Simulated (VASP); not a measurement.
# Cr (P6_3/mmc) in VASP: further runs

Runs on Cr. Level: PBE. Tasks: single point.

Everything below comes from runs of VASP 6.6.1. Logs are shortened: lines on timing, memory, paths and dates and some standing lists are left out, and cuts for length are marked.

### 1 The cell of the first run

The structure is hexagonal, space group P6_3/mmc (No. 194). The conventional cell has a = 2.456 Å, b = 2.456 Å, c = 4.385 Å, α = 90.00°, β = 90.00°, γ = 120.00°. Cr (site symmetry -6m2) has 12 Cr at 2.46 to 2.61 Å within 3.2 Å.

This isn't the form of Cr at room conditions, which is bcc.

### 2 Single point, PBE (11.45 Å³/atom)

File INCAR:

```
  PREC = Accurate
  ENCUT = 520
  EDIFF = 1E-6
  ISMEAR = -1
  SIGMA = 0.1
  LREAL = False
  LASPH = True
  NELM = 80
  ALGO = Normal
  ISIF = 2
  LWAVE = False
  LCHARG = True
  GGA = PE
  LELF = True
  LVHAR = True
  NBANDS = 19
```

File KPOINTS:

```
regular mesh
0
Gamma
  24 24 12
```

File POSCAR:

```
Cr
1.0
    2.4558865394      0.0000000000      0.0000000000
   -1.2279432697      2.1268601319      0.0000000000
    0.0000000000      0.0000000000      4.3849609816
Cr
2
Direct
    0.3333333333      0.6666666667      0.2500000000
    0.6666666667      0.3333333333      0.7500000000
```

Potentials or basis: VASP PAW PBE potentials, release 64 (Cr_pv).

The run is started by

```
$ cat potpaw_PBE.64/Cr_pv/POTCAR > POTCAR
$ mpirun -np 1 vasp_std > vasp.out
```

OUTCAR:

```text
PREC = Accurate
   ENCUT = 520
   EDIFF = 1E-6
   ISMEAR = -1
   LREAL = False
   LASPH = True
   NELM = 80
   ISIF = 2
   GGA = PE

 ion  position               nearest neighbor table
   1  0.333  0.667  0.250-   2 2.61   2 2.61   2 2.61   2 2.61   2 2.61   2 2.61
   2  0.667  0.333  0.750-   1 2.61   1 2.61   1 2.61   1 2.61   1 2.61   1 2.61

  LATTYP: Found a hexagonal cell.
 ALAT       =     2.4558865394
 C/A-ratio  =     1.7854900506

  Lattice vectors:

 A1 = (   2.4558865394,   0.0000000000,   0.0000000000)
 A2 = (  -1.2279432697,   2.1268601319,   0.0000000000)
 A3 = (   0.0000000000,   0.0000000000,   4.3849609816)

Analysis of symmetry for initial positions (statically):
=====================================================================
 Subroutine PRICEL returns:
 Original cell was already a primitive cell.

 Routine SETGRP: Setting up the symmetry group for a
 hexagonal supercell.

 Subroutine GETGRP returns: Found 24 space group operations
 (whereof 12 operations were pure point group operations)
 out of a pool of 24 trial point group operations.

The static configuration has the point symmetry D_3d.
 The point group associated with its full space group is D_6h.

Analysis of symmetry for dynamics (positions and initial velocities):
=====================================================================
 Subroutine PRICEL returns:
 Original cell was already a primitive cell.

 Routine SETGRP: Setting up the symmetry group for a
 hexagonal supercell.

 Subroutine GETGRP returns: Found 24 space group operations
 (whereof 12 operations were pure point group operations)
 out of a pool of 24 trial point group operations.

The dynamic configuration has the point symmetry D_3d.
 The point group associated with its full space group is D_6h.

 Subroutine INISYM returns: Found 24 space group operations
 (whereof 12 operations are pure point group operations),
 and found     1 'primitive' translations

----------------------------------------------------------------------------------------

                                     Primitive cell

  volume of cell :      22.9041

  direct lattice vectors                    reciprocal lattice vectors
     2.455886539  0.000000000  0.000000000     0.407184935  0.235088332  0.000000000
    -1.227943270  2.126860132  0.000000000     0.000000000  0.470176663  0.000000000
     0.000000000  0.000000000  4.384960982     0.000000000  0.000000000  0.228052200

  length of vectors
     2.455886539  2.455886539  4.384960982     0.470176663  0.470176663  0.228052200

  position of ions in fractional coordinates (direct lattice)
     0.333333333  0.666666667  0.250000000
     0.666666667  0.333333333  0.750000000

  ion indices of the primitive-cell ions
   primitive index   ion index
                 1           1
                 2           2

----------------------------------------------------------------------------------------

 KPOINTS: regular mesh

Automatic generation of k-mesh.
 Grid dimensions read from file:
 generate k-points for:   24   24   12

 Generating k-lattice:

  Cartesian coordinates                     Fractional coordinates (reciprocal lattice)
     0.016966039  0.009795347  0.000000000     0.041666667  0.000000000  0.000000000
     0.000000000  0.019590694  0.000000000     0.000000000  0.041666667  0.000000000
     0.000000000  0.000000000  0.019004350     0.000000000  0.000000000  0.083333333

  Length of vectors
     0.019590694  0.019590694  0.019004350

  Shift w.r.t. Gamma in fractional coordinates (k-lattice)
     0.000000000  0.000000000  0.000000000

 Subroutine IBZKPT returns following result:
 ===========================================

 Found    427 irreducible k-points:

 Following reciprocal coordinates:
            Coordinates               Weight
  0.000000  0.000000  0.000000      1.000000
  0.041667 -0.000000  0.000000      6.000000
  0.083333  0.000000  0.000000      6.000000
  0.125000  0.000000  0.000000      6.000000
  0.166667  0.000000  0.000000      6.000000
  0.208333  0.000000  0.000000      6.000000
[... 16 lines left out ...]
  0.416667  0.041667  0.000000     12.000000
  0.458333  0.041667  0.000000     12.000000
 [... further k-points ...]
   k-points           NKPTS =    427   k-points in BZ     NKDIM =    427   number of bands    NBANDS=     19
   number of dos      NEDOS =    301   number of ions     NIONS =      2
   total plane-waves  NPLWV =  11664
   dimension x,y,z NGX =    18 NGY =   18 NGZ =   36
   dimension x,y,z NGXF=    36 NGYF=   36 NGZF=   72
   ions per type =               2
   NGX,Y,Z   is equivalent  to a cutoff of  12.18, 12.18, 13.65 a.u.
   NGXF,Y,Z  is equivalent  to a cutoff of  24.37, 24.37, 27.30 a.u.
 SYSTEM =  unknown system
   PREC   = accura    normal or accurate (medium, high low for compatibility)
   ISTART =      0    job   : 0-new  1-cont  2-samecut
   ICHARG =      2    charge: 1-file 2-atom 10-const
   ISPIN  =      1    spin polarized calculation?
   LNONCOLLINEAR =      F non collinear calculations
   LSORBIT =      F    spin-orbit coupling
   LASPH  =      T    aspherical Exc in radial PAW
   ENCUT  =  520.0 eV  38.22 Ry    6.18 a.u.   4.57  4.57  8.15*2*pi/ulx,y,z
   NELM   =     80;   NELMIN=  2; NELMDL= -5     # of ELM steps
   EDIFF  = 0.1E-05   stopping-criterion for ELM
   LREAL  =      F    real-space projection
   EDIFFG = 0.1E-04   stopping-criterion for IOM
   NSW    =      0    number of steps for IOM
   IBRION =     -1    ionic relax: 0-MD 1-quasi-New 2-CG
   NFREE  =      0    steps in history (QN), initial steepest desc. (CG)
   ISIF   =      2    stress and relaxation
   ISYM   =      2    0-nonsym 1-usesym 2-fastsym
   POTIM  = 0.5000    time-step for ionic-motion
   TEBEG  =    0.0;   TEEND  =   0.0 temperature during run
   PSTRESS=    0.0 pullay stress
   NELECT =      24.0000    total number of electrons
   NUPDOWN=      -1.0000    fix difference up-down
   EMIN   =  10.00;   EMAX   =-10.00  energy-range for DOS
   EFERMI =   0.00;   METHOD = LEGACY
   ISMEAR =    -1;   SIGMA  =   0.10  broadening in eV -4-tet -1-fermi 0-gaus
   EFERMI_NEDOS =   21; number of points for ismear=-14 and -15
   IALGO  =     38    algorithm
   IMIX   =      4    mixing-type and parameters
     AMIX     =   0.40;   BMIX     =  1.00
     AMIX_MAG =   1.60;   BMIX_MAG =  1.00
  volume/ion in A,a.u.               =      11.45        77.28
  Fermi-wavevector in a.u.,A,eV,Ry     =   1.662803  3.142243 37.618958  2.764915
  Thomas-Fermi vector in A             =   2.749631
   LORBIT       =      0    0 simple, 1 ext, 2 COOP (PROOUT), +10 PAW based schemes
   GGA     = PE    functional components
   LHFCALC =     F    Hartree Fock is set to
   AEXX    =    0.0000 exact exchange contribution
   IVDW    =     0    specifies the selected vdW correction
   LEPSILON=     F    determine dielectric tensor
   LRPA    =     F    only Hartree local field effects (RPA)
 non-spin polarized calculation
  energy-cutoff  :      520.00
  volume of cell :       22.90
 maximum number of plane-waves:       635
   NGX =  9   NGY =  9   NGZ = 17

 number of electron      23.9999992 magnetization

 Free energy of the ion-electron system (eV)
  ---------------------------------------------------
  ext. energy  EPLUGINS =         0.00000000
  ---------------------------------------------------
  free energy    TOTEN  =       -18.24851030 eV

  energy without entropy =      -18.14721623  energy(sigma->0) =      -18.19786327

 E-fermi :  10.9349     XC(G=0): -13.6996

 val. band max:       10.9340666356   @ k =   0.2500   0.1667   0.0000
 cond. band min:      10.9374227130   @ k =   0.3333   0.1250   0.4167
 fundamental gap:      0.0033560774
 Fermi energy:        10.9349094403

 k-point     1 :       0.0000    0.0000    0.0000
  band No.  band energies     occupation
      1     -32.3567      2.00000
      2     -31.5944      2.00000
      3     -31.4359      2.00000
      4     -31.4359      2.00000
      5     -31.3634      2.00000
      6     -31.3634      2.00000
[... 11 lines left out ...]
     18      13.2339      0.00000
     19      18.4224      0.00000

 k-point     2 :       0.0417   -0.0000    0.0000
  band No.  band energies     occupation
      1     -32.3513      2.00000
      2     -31.5949      2.00000
      3     -31.4523      2.00000
      4     -31.4404      2.00000
      5     -31.3802      2.00000
      6     -31.3664      2.00000
[... 11 lines left out ...]
     18      13.4572      0.00000
     19      18.4223      0.00000

 k-point     3 :       0.0833    0.0000    0.0000
  band No.  band energies     occupation
      1     -32.3352      2.00000
      2     -31.5965      2.00000
      3     -31.5003      2.00000
      4     -31.4533      2.00000
      5     -31.4290      2.00000
      6     -31.3750      2.00000
[... 11 lines left out ...]
     18      13.9945      0.00000
     19      18.4224      0.00000

 k-point     4 :       0.1250    0.0000    0.0000
  band No.  band energies     occupation
      1     -32.3092      2.00000
      2     -31.5995      2.00000
      3     -31.5767      2.00000
      4     -31.5059      2.00000
      5     -31.4737      2.00000
      6     -31.3891      2.00000
[... 11 lines left out ...]
     18      14.6874      0.00000
     19      18.4225      0.00000

 k-point     5 :       0.1667    0.0000    0.0000
  band No.  band energies     occupation
      1     -32.2744      2.00000
      2     -31.6763      2.00000
      3     -31.6046      2.00000
      4     -31.6042      2.00000
      5     -31.4998      2.00000
      6     -31.4076      2.00000
[... 11 lines left out ...]
     18      15.4645      0.00000
     19      18.4226      0.00000
[... 334 lines left out ...]
      2     -32.1079      2.00000
      3     -32.0549      2.00000
      4     -31.6600      2.00000
      5     -31.6425      2.00000
      6     -31.5193      2.00000
[... 11 lines left out ...]
     18      18.4271      0.00000
     19      18.4324      0.00000

 k-point    22 :       0.3750    0.0417    0.0000
  band No.  band energies     occupation
      1     -32.2884      2.00000
      2     -32.1868      2.00000
      3     -32.0086      2.00000
      4     -31.6794      2.00000
      5     -31.6653      2.00000
      6     -31.5371      2.00000
[... 11 lines left out ...]
     18      18.4284      0.00000
     19      18.4312      0.00000

 k-point    23 :       0.4167    0.0417    0.0000
  band No.  band energies     occupation
      1     -32.3486      2.00000
      2     -32.2422      2.00000
      3     -31.9712      2.00000
      4     -31.6977      2.00000
      5     -31.6814      2.00000
      6     -31.5497      2.00000
[... 11 lines left out ...]
     18      18.2636      0.00000
     19      18.4373      0.00000

 k-point    24 :       0.4583    0.0417    0.0000
  band No.  band energies     occupation
      1     -32.3797      2.00000
      2     -32.2707      2.00000
      3     -31.9493      2.00000
      4     -31.7096      2.00000
      5     -31.6896      2.00000
      6     -31.5562      2.00000
[... 11 lines left out ...]
     18      17.5164      0.00000
     19      18.4319      0.00000

 [... further k-points ...]

------------------------ aborting loop because EDIFF is reached ----------------------------------------

  FORCE on cell =-STRESS in cart. coord.  units (eV):
  Direction    XX          YY          ZZ          XY          YZ          ZX
  --------------------------------------------------------------------------------------
  -------------------------------------------------------------------------------------
  Total        1.4700354      1.4700354      1.3271971      0.0000000      0.0000000      0.0000000
  in kB      102.8313236    102.8313236     92.8395552      0.0000000      0.0000000      0.0000000
  external PRESSURE =      99.5007342 kB  Pullay stress =       0.0000000 kB

 VOLUME and BASIS-vectors are now :
 -----------------------------------------------------------------------------
  energy-cutoff  :      520.00
  volume of cell :       22.90
      direct lattice vectors                 reciprocal lattice vectors
     2.455886539  0.000000000  0.000000000     0.407184935  0.235088332  0.000000000
    -1.227943270  2.126860132  0.000000000     0.000000000  0.470176663  0.000000000
     0.000000000  0.000000000  4.384960982     0.000000000  0.000000000  0.228052200

 POSITION                                       TOTAL-FORCE (eV/Angst)
 -----------------------------------------------------------------------------------
     -0.00000      1.41791      1.09624        -0.000000      0.000000      0.000000
      1.22794      0.70895      3.28872         0.000000     -0.000000      0.000000
 -----------------------------------------------------------------------------------
    total drift:                                0.000000     -0.000000      0.000000

  FREE ENERGIE OF THE ION-ELECTRON SYSTEM (eV)
  ---------------------------------------------------
  free  energy   TOTEN  =       -18.2485102964 eV

  energy  without entropy=      -18.1472162341  energy(sigma->0) =      -18.19786327
```

It took 3.8 min on 1 thread of Intel Xeon 8259CL, shared host; peak memory 0.26 GiB.

Results:

```
Free energy            : -18.2485 eV
Pressure               : 10.0 GPa
Band gap on the k mesh : zero (bands 12 and 13 overlap by 1.36 eV)
```

Caveat: the cell stands under pressure; the run has no spin polarisation.

### 3 Single point, PBE (11.93 Å³/atom)

This run uses another cell than the first one, of 11.93 Å³/atom.

File INCAR:

```
SYSTEM = Cr
PREC = Accurate
ENCUT = 520
EDIFF = 1E-7
ISMEAR = -1
SIGMA = 0.1
LREAL = .False.
LASPH = .True.
NELM = 60
ALGO = Normal
ISIF = 2
LWAVE = .False.
LCHARG = .False.
GGA = PE
NBANDS = 19
```

File KPOINTS:

```
Automatic mesh
0
Gamma
  24 24 12
  0 0 0
```

File POSCAR:

```
Cr
1.0
    2.4895330018      0.0000000000      0.0000000000
   -1.2447665009      2.1559988231      0.0000000000
    0.0000000000      0.0000000000      4.4450364054
Cr
2
Direct
    0.3333333333      0.6666666667      0.2500000000
    0.6666666667      0.3333333333      0.7500000000
```

Potentials or basis: VASP PAW PBE potentials, release 64 (Cr_pv).

The run is started by

```
$ cat potpaw_PBE.64/Cr_pv/POTCAR > POTCAR
$ mpirun -np 1 vasp_std > vasp.out
```

Run time: 4.4 min. Hardware: 1 thread of Intel Xeon 8259CL, shared host; peak memory 0.27 GiB.

Results (log left out):

```
Free energy            : -18.2763 eV
Pressure               : -0.4 GPa
Band gap on the k mesh : zero (bands 12 and 13 overlap by 1.26 eV)
```

Levels at points of the mesh, in eV from the Fermi level:
| k point | band 10 | band 11 | band 12 | band 13 | band 14 | band 15 |
| --- | --- | --- | --- | --- | --- | --- |
| (0.00, 0.00, 0.00) | -0.35 | -0.35 | -0.23 | -0.02 | -0.02 | 1.06 |
| (0.50, 0.00, 0.00) | -0.92 | -0.60 | -0.28 | -0.15 | 2.29 | 2.80 |
| (0.00, 0.00, 0.50) | -1.59 | -0.33 | -0.33 | -0.33 | -0.33 | 1.78 |
| (0.50, 0.00, 0.50) | -2.45 | 0.93 | 0.93 | 1.27 | 1.27 | 2.87 |

Caveat: the run has no spin polarisation.

### 4 Single point, PBE (12.41 Å³/atom)

This run uses another cell than the first one, of 12.41 Å³/atom.

File INCAR:

```
SYSTEM = Cr
PREC = Accurate
ENCUT = 520
EDIFF = 1E-7
ISMEAR = -1
SIGMA = 0.1
LREAL = .FALSE.
LASPH = .TRUE.
NELM = 100
ALGO = Normal
ISIF = 2
LWAVE = .FALSE.
LCHARG = .TRUE.
GGA = PE
LELF = .TRUE.
LVHAR = .TRUE.
NBANDS = 19
```

File KPOINTS:

```
regular mesh
0
G
  24 24 12
  0 0 0
```

File POSCAR:

```
Cr
1.0
    2.5222937719      0.0000000000      0.0000000000
   -1.2611468859      2.1843704823      0.0000000000
    0.0000000000      0.0000000000      4.5035304345
Cr
2
Direct
    0.3333333333      0.6666666667      0.2500000000
    0.6666666667      0.3333333333      0.7500000000
```

The run is started by

```
$ cat potpaw_PBE.64/Cr_pv/POTCAR > POTCAR
$ mpirun -np 1 vasp_std > vasp.out
```

Wall time 4.4 min (1 thread of Intel Xeon 8259CL, shared host); peak memory 0.27 GiB.

Results (log left out):

- Free energy: -18.2481 eV
- Pressure: -8.8 GPa
- Band gap on the k mesh: zero (bands 12 and 13 overlap by 1.20 eV)

Stress tensor (GPa, compression positive):
```
-9.15  0.00  0.00
 0.00 -9.15  0.00
 0.00  0.00 -8.24
```

Levels at points of the mesh, in eV from the Fermi level:
| k point | band 9 | band 10 | band 11 | band 12 | band 13 | band 14 | band 15 | band 16 |
| --- | --- | --- | --- | --- | --- | --- | --- | --- |
| (0.00, 0.00, 0.00) | -1.12 | -0.32 | -0.32 | -0.27 | -0.01 | -0.01 | 1.01 | 1.01 |
| (0.50, 0.00, 0.00) | -3.19 | -0.87 | -0.61 | -0.27 | -0.13 | 2.16 | 2.65 | 2.77 |
| (0.00, 0.00, 0.50) | -1.51 | -1.51 | -0.30 | -0.30 | -0.30 | -0.30 | 1.69 | 1.69 |
| (0.50, 0.00, 0.50) | -2.31 | -2.31 | 0.89 | 0.89 | 1.20 | 1.20 | 2.72 | 2.72 |

Caveat: the cell stands under tension; the run has no spin polarisation.

### 5 Single point, PBE, collinear spin, antiferromagnetic start

This run uses another cell than the first one, of 11.92 Å³/atom.

File INCAR:

```
PREC = Accurate ; ENCUT = 520
EDIFF = 1E-6 ; ISMEAR = -1
SIGMA = 0.05 ; LREAL = F
LASPH = T ; NELM = 150
ALGO = Normal ; ISIF = 2
LWAVE = F ; LCHARG = T
ISPIN = 2 ; MAGMOM = 1.5 -1.5
LORBIT = 11 ; LMAXMIX = 4
GGA = PE ; LELF = T
LVHAR = T ; NBANDS = 23
```

File KPOINTS:

```
regular mesh
0
Gamma
  24 24 12
```

File POSCAR:

```
Cr
1.0
    2.4857407012      0.0000000000      0.0000000000
   -1.2428703506      2.1527145944      0.0000000000
    0.0000000000      0.0000000000      4.4539797983
Cr
2
Direct
    0.3333333333      0.6666666667      0.2500000000
    0.6666666667      0.3333333333      0.7500000000
```

The run is started by

```
$ cat potpaw_PBE.64/Cr_pv/POTCAR > POTCAR
$ mpirun -np 1 vasp_std > vasp.out
```

Wall time 4.4 min (1 thread of Intel Xeon Platinum 8488C (Sapphire Rapids), shared host); peak memory 0.39 GiB.

Results (log left out):

| Property | Result |
| --- | --- |
| Free energy | -18.2371 eV |
| Pressure | -0.4 GPa |
| Band gap on the k mesh | zero (filled and empty bands overlap) |
| Net moment | 0.00 μB per cell |
| Valence electrons inside the program's atomic spheres | Cr 11.02 |

Stress tensor (GPa, compression positive):
```
-0.48  0.00  0.00
 0.00 -0.48  0.00
 0.00  0.00 -0.29
```

Levels at points of the mesh, in eV from the Fermi level:
Spin up:
```csv
k point,band 9,band 10,band 11,band 12,band 13,band 14,band 15,band 16
"(0.00, 0.00, 0.00)",-1.22,-0.35,-0.35,-0.27,-0.02,-0.02,1.07,1.07
"(0.50, 0.00, 0.00)",-3.38,-0.94,-0.59,-0.30,-0.14,2.28,2.81,2.93
"(0.00, 0.00, 0.50)",-1.61,-1.61,-0.33,-0.33,-0.32,-0.32,1.78,1.78
"(0.50, 0.00, 0.50)",-2.46,-2.46,0.94,0.94,1.28,1.28,2.88,2.88
```
Spin down:
| k point | band 10 | band 11 | band 12 | band 13 | band 14 | band 15 |
| --- | --- | --- | --- | --- | --- | --- |
| (0.00, 0.00, 0.00) | -0.35 | -0.35 | -0.27 | -0.02 | -0.02 | 1.07 |
| (0.50, 0.00, 0.00) | -0.94 | -0.59 | -0.30 | -0.14 | 2.28 | 2.81 |
| (0.00, 0.00, 0.50) | -1.61 | -0.33 | -0.33 | -0.32 | -0.32 | 1.78 |
| (0.50, 0.00, 0.50) | -2.46 | 0.94 | 0.94 | 1.28 | 1.28 | 2.88 |

Caveat: an empty level that is flat over the whole mesh can mark a ghost state of the potentials, or a narrow d or f band; the moments typed at the start vanished in this run.

### 6 Summary

```csv
cell,gap on the mesh (eV),pressure (GPa)
"a = 2.456, b = 2.456, c = 4.385 Å, angles 90.0, 90.0, 120.0°, 2 atoms",none,10.0
"a = 2.490, b = 2.490, c = 4.445 Å, angles 90.0, 90.0, 120.0°, 2 atoms",none,-0.4
"a = 2.522, b = 2.522, c = 4.504 Å, angles 90.0, 90.0, 120.0°, 2 atoms",none,-8.8
```

Alike in all rows: task single point; level PBE; potentials or basis VASP PAW PBE potentials, release 64 (Cr_pv); no spin polarisation; k mesh 24 × 24 × 12; cutoff (eV) 520; smearing fermi-dirac 0.1 eV.

Caveats: the run has no spin polarisation; the cell stands under pressure (at least some runs); the cell stands under tension (at least some runs).

Absolute energies hang on the potentials; compare differences alone.
